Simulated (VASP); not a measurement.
Here is a VASP 6.6.1 calculation.

Contents of POSCAR:

```
SiS3
1.0
    4.2405701830      0.0000000000      0.0000000000
    0.0000000000      4.2405701830      0.0000000000
    0.0000000000      0.0000000000      4.2405701830
Si S
1 3
Direct
    0.0000000000      0.0000000000      0.0000000000
    0.0000000000      0.5000000000      0.5000000000
    0.5000000000      0.0000000000      0.5000000000
    0.5000000000      0.5000000000      0.0000000000
```

Contents of INCAR.step1:

```
ALGO     = Normal         # electronic algorithm
EDIFF    = 1E-4           # SCF threshold, eV
ENCUT    = 600            # plane-wave cutoff, eV
GGA      = PE             # functional
ISMEAR   = 0              # smearing method
LASPH    = True           # aspherical terms in the spheres
LCHARG   = False          # write CHGCAR
LREAL    = False          # projectors in reciprocal space
LWAVE    = True           # write WAVECAR
NELM     = 80             # most SCF steps
PREC     = Accurate       # precision mode
SIGMA    = 0.1            # smearing width, eV
```

INCAR.step2

```
ALGO     = Normal         # electronic algorithm
EDIFF    = 1E-6           # SCF threshold, eV
EDIFFG   = -0.04          # ionic threshold
ENCUT    = 600            # plane-wave cutoff, eV
IBRION   = 2              # ionic algorithm
ISIF     = 3              # what is computed and relaxed
ISMEAR   = 0              # smearing method
ISTART   = 1            
LASPH    = True           # aspherical terms in the spheres
LCHARG   = False          # write CHGCAR
LMIXTAU  = True         
LREAL    = False          # projectors in reciprocal space
LWAVE    = False          # write WAVECAR
METAGGA  = R2SCAN         # meta-GGA
NELM     = 80             # most SCF steps
NSW      = 90             # ionic steps
PREC     = Accurate       # precision mode
SIGMA    = 0.1            # smearing width, eV
```

KPOINTS

```
k-points
0
Gamma
  4 4 4
```

Potentials or basis: VASP PAW PBE potentials, release 64 (Si, S).

The run is started by

```sh
$ cat potpaw_PBE.64/Si/POTCAR potpaw_PBE.64/S/POTCAR > POTCAR
$ cp INCAR.step1 INCAR
$ mpirun -np 1 vasp_std > vasp.out
$ cp INCAR.step2 INCAR
$ mpirun -np 1 vasp_std > vasp.out
```

Question: Estimate the band gap on the k mesh.

Answer: Zero (bands 11 and 12 overlap by 1.78 eV).

Question: Predict the relaxed volume.

Answer: 17.01 Å³/atom.

Final structure:
```xyz
4
Lattice="4.0825 0.0000 0.0000 0.0000 4.0825 0.0000 0.0000 0.0000 4.0825" Properties=species:S:1:pos:R:3 pbc="T T T"
Si    0.0000    0.0000    0.0000
S     0.0000    2.0412    2.0412
S     2.0412    0.0000    2.0412
S     2.0412    2.0412    0.0000
```

Caveat: the k points lie up to 0.38 Å⁻¹ apart in the final cell, too coarse for converged energies and pressures of a metal; the PAW data sets were made with another functional, which shifts forces and pressure a little.

Cost: the r2SCAN cell relaxation behind this (4 atoms in its input) needed 58 s of wall time on one MPI rank of Intel Xeon 6975P-C (Granite Rapids). The host was shared with other jobs, which can slow a run.
